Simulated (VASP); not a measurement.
Runs of VASP 6.6.1 on BeH2. The structure is that of space group Fm-3m (No. 225), or close to it. The cells are those of the table. The cell was generated, and may not be a known phase.

```tsv
task	cell	k mesh	gap on the mesh (eV)	pressure (GPa)	relaxed volume (Å³/atom)
relaxation of cell and atoms	relaxed from a = 2.794 Å, angles 60.0°, 3 atoms	20 × 20 × 20	none	0.2	5.15
single point	a = 2.799 Å, angles 60.0°, 3 atoms	20 × 20 × 20	none	0.0	-
single point	a = 2.794 Å, angles 60.0°, 3 atoms	6 × 6 × 6	none	-0.2	-
single point	a = 3.207 Å, angles 60.0°, 3 atoms	6 × 6 × 6	none	-19.8	-
relaxation of cell and atoms	relaxed from a = 3.207 Å, angles 60.0°, 3 atoms	6 × 6 × 6	none	0.0	(a)
```

Alike in all rows: level PBE; potentials or basis VASP PAW PBE potentials, release 64 (Be, H); no spin polarisation; cutoff (eV) 600; smearing gaussian 0.1 eV.

**Question.** Estimate the missing entries.

**Answer.** (a) 5.13.

Caveats: some runs use coarse meshes; the volume moved by over 15 % at a fixed basis, so the end points are rough (at least some runs).

A gap of «none» marks levels without a gap at the run's occupations.

Wall times with 3 atoms in the input: PBE single point (3 runs), 3.1 to 23 s each; PBE cell relaxation (2 runs), 16 to 18 s each. They ran on one MPI rank of Intel Xeon 8259CL. Launch command: `mpirun -np 1 vasp_std > vasp.out`. This isn't a like-for-like benchmark. The hosts were shared with other jobs, which can slow a run.
